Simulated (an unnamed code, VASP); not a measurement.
**Two plane-wave programs on HfO2**

```xyz
3
Lattice="0.0000 2.5139 2.5139 2.5139 0.0000 2.5139 2.5139 2.5139 0.0000" Properties=species:S:1:pos:R:3 pbc="T T T"
Hf    0.0000    0.0000    0.0000
O     1.2570    1.2570    1.2570
O     3.7709    3.7709    3.7709
```

Alike in both runs: task single point; functional PBE; k mesh 4 × 4 × 4; no spin polarisation.

```csv
,VASP,unnamed code
version,VASP 6.6.1,unnamed-code-dev
potentials or method,"VASP PAW PBE potentials, release 64 (Hf_pv, O), cutoff 600 eV",hard PAW set made for 700 eV
occupations,"gaussian, width 0.01 eV",fixed
```

The unnamed code gave:

```
gap on the k mesh at the Fermi level (eV) : 3.84
```

Problem. What did VASP give for the same quantities?

Solution. gap on the k mesh at the Fermi level (eV): 3.87.

The k mesh is coarse, so the values compare programs but aren't converged. Spin-orbit coupling is off throughout.
